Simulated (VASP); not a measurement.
BiB: single point with r2SCAN

Crystal: BiB.

```
CELL_PARAMETERS angstrom
3.77417 0.00000 0.00000
-1.88708 3.26853 0.00000
0.00000 0.00000 6.06273
ATOMIC_POSITIONS crystal
B 0.00000 0.00000 0.00000
B 0.00000 0.00000 0.50000
Bi 0.33333 0.66667 0.25000
Bi 0.66667 0.33333 0.75000
```

```json
{
  "Program": "VASP 6.6.1",
  "Task": "single point",
  "Functional": "r2SCAN",
  "Potentials or basis": "VASP PAW PBE potentials, release 64 (B, Bi_d)",
  "Cutoff": "520 eV",
  "k mesh": "12 × 12 × 4",
  "Occupations": "fermi-dirac, width 0.02 eV",
  "Spin": "no spin polarisation",
  "Dipole correction": "no",
  "Further INCAR settings": "ALGO = Normal; EDIFF = 1e-06; NBANDS = 26"
}
```

```
Pressure               : 0.1 GPa
Band gap on the k mesh : zero (bands 18 and 19 overlap by 4.83 eV)
```

Levels at points of the mesh, in eV from the Fermi level:
| k point | band 16 | band 17 | band 18 | band 19 | band 20 | band 21 |
| --- | --- | --- | --- | --- | --- | --- |
| (0.00, 0.00, 0.00) | -0.74 | 0.65 | 1.45 | 1.45 | 1.48 | 1.48 |
| (0.50, 0.00, 0.00) | -4.67 | -3.33 | 0.90 | 1.11 | 1.60 | 2.02 |
| (0.00, 0.00, 0.50) | -0.13 | -0.13 | -0.13 | 1.06 | 1.06 | 3.74 |
| (0.50, 0.00, 0.50) | -2.12 | -1.84 | -1.84 | -1.18 | -1.18 | 3.39 |

Run time: 5.8 min on 1 thread of Intel(R) Xeon(R) 6975P-C (Granite Rapids), with other jobs on the host, peak memory 0.25 GiB.

Caveat: the PAW data sets were made with another functional, which shifts forces and pressure a little; spin-orbit coupling is left out, which moves the levels of the heavy elements.
